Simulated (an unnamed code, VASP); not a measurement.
## GeI: VASP beside the unnamed code

```
CELL_PARAMETERS angstrom
2.21289 1.27761 3.66124
-2.21289 1.27761 3.66124
0.00000 -2.55522 3.66124
ATOMIC_POSITIONS crystal
Ge 0.50000 0.50000 0.50000
I 0.00000 0.00000 0.00000
```

Alike in both runs: functional PBE; k mesh 6 × 6 × 6; occupations gaussian, width 0.1 eV; no spin polarisation.

The unnamed code relaxed the structure, and its values are those at the end. VASP's run is a single point on that final structure, the one shown.

|  | VASP | unnamed code |
| --- | --- | --- |
| version | VASP 6.6.1 | unnamed code |
| potentials or method | VASP PAW PBE potentials, release 64 (Ge_d, I) | scalar-relativistic, plane waves, PAW |
| plane-wave cutoff (eV) | 520 | 420 |
| valence electrons in the cell | 21 | 31 |

|  | VASP | unnamed code | unnamed code less VASP |
| --- | --- | --- | --- |
| gap on the k mesh at the Fermi level (eV) | none | none | - |
| pressure (GPa) | 0.3 | 0.3 | +0.01 |

A gap of «none» marks a metal or a gap that the smearing closes. VASP's potentials hold 21 valence electrons a cell and the unnamed code's 31, so a difference there can come from the potentials and not from the codes.

Neither program's run includes spin-orbit coupling.

Time and hardware:

|  | VASP | unnamed code |
| --- | --- | --- |
| wall time | not given | 9.9 s |
| run on | 1 core | 1 thread |
| processor | Intel Xeon Platinum 8259CL (Skylake/Cascade Lake) | Arm Neoverse V1 |
| launch command | `mpirun -np 1 vasp_std > vasp.out` | `dft run input.yaml --threads 1 --pin off --max-ram 2048MiB --backend cpu --events-out ev --progress --plain --runs-dir out` |

Each time is that of a single run on a shared host, so it is rough. The unnamed code's time covers its whole relaxation, of 4 steps. The unnamed code was a development build. These times show the scale of the cost.
